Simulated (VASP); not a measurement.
Input of a VASP 6.6.1 run:

INCAR

```
  ALGO = Normal
  EDIFF = 1E-6
  ENCUT = 680
  GGA = PE
  GGA_COMPAT = F
  ISIF = 2
  ISMEAR = -1
  ISPIN = 2
  LASPH = T
  LCHARG = F
  LDAU = T
  LDAUJ = 0 0
  LDAUL = 2 -1
  LDAUPRINT = 1
  LDAUTYPE = 2
  LDAUU = 5.6 0
  LMAXMIX = 4
  LORBIT = 11
  LREAL = F
  LWAVE = F
  MAGMOM = 4.5 4.5 0 0
  NBANDS = 42
  NELM = 200
  PREC = Accurate
  SIGMA = 0.05
```

The input KPOINTS:

```
k-points
0
Gamma
  6 6 4
```

File POSCAR:

```
MnAs
1.0
    3.7099981600      0.0000000000      0.0000000000
   -1.8549990800      3.2129526600      0.0000000000
    0.0000000000      0.0000000000      5.6910000000
Mn As
2 2
Direct
    0.0000000000      0.0000000000      0.0000000000
    0.0000000000      0.0000000000      0.5000000000
    0.3333333300      0.6666666700      0.2500000000
    0.6666666700      0.3333333300      0.7500000000
```

Potentials or basis: VASP PAW PBE potentials, release 64 (Mn_sv, As_d).

The run is started by

```console
$ cat potpaw_PBE.64/Mn_sv/POTCAR potpaw_PBE.64/As_d/POTCAR > POTCAR
$ mpirun -np 1 vasp_std > vasp.out
```

Q: Predict the band gap on the k mesh.

A: Zero (filled and empty bands overlap).

Q: Estimate the site moments.

A: Mn +4.17; As -0.33 μB.

Stress tensor (GPa, compression positive):
```
14.10  0.00  0.00
 0.00 14.10  0.00
 0.00  0.00 18.10
```

Caveat: the cell stands under pressure; the U is typed as a test and isn't derived for this compound. The state reached can hang on the start; a lower one may exist.

The PBE+U single point behind this (4 atoms in its input) took 2.2 min of wall time on one MPI rank of Intel Xeon Platinum 8259CL (Skylake/Cascade Lake). The host was shared with other jobs, which can slow a run.
